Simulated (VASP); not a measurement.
Here is a VASP 6.6.1 calculation.

INCAR

```
SYSTEM = MgS
PREC = Accurate
ENCUT = 600
EDIFF = 1E-7
ISMEAR = 0
SIGMA = 0.1
LREAL = .False.
LASPH = .True.
NELM = 120
ALGO = Normal
ISIF = 3
LWAVE = .False.
LCHARG = .False.
GGA = PE
IBRION = 2
NSW = 80
EDIFFG = -0.025
GGA_COMPAT = .False.
NELMIN = 4
```

KPOINTS

```
Automatic mesh
0
Gamma
  4 2 2
  0 0 0
```

The input POSCAR:

```
MgS
1.0
   -0.0378373083      2.6480530913      2.6234886605
    5.2876445727      2.6213665873     -2.6724767732
   -5.2542388905      2.6636355218     -2.5633964743
Mg S
4 4
Direct
    0.0045817083      0.2591838719      0.7251471440
    0.5049885213      0.7612718311      0.7604044191
    0.5191481525      0.2362595005      0.2701143289
    0.0071375236      0.7206435446      0.2170957984
   -0.0299383018      0.0342783553      0.9899475034
    0.4967069738      0.4996143323      1.0070970752
    0.5366505066     -0.0026023863      0.5292809944
   -0.0392750843      0.4913509506      0.5009127365
```

Potentials or basis: VASP PAW PBE potentials, release 64 (Mg, S).

Command:

```bash
$ cat potpaw_PBE.64/Mg/POTCAR potpaw_PBE.64/S/POTCAR > POTCAR
$ mpirun -np 1 vasp_std > vasp.out
```

(1) What does it give for the relaxed cell?

(2) Estimate the band gap on the k mesh.

## Answers

(1) a = 3.702 Å, b = 6.397 Å, c = 6.394 Å, α = 109.28°, β = 89.99°, γ = 90.03°.

(2) 2.71 eV.

Caveat: the k points lie up to 0.52 Å⁻¹ apart in the final cell.

Cost: the PBE cell relaxation behind this (8 atoms in its input) took 8.2 min on one MPI rank of Intel Xeon 8481C. The host was shared with other jobs.
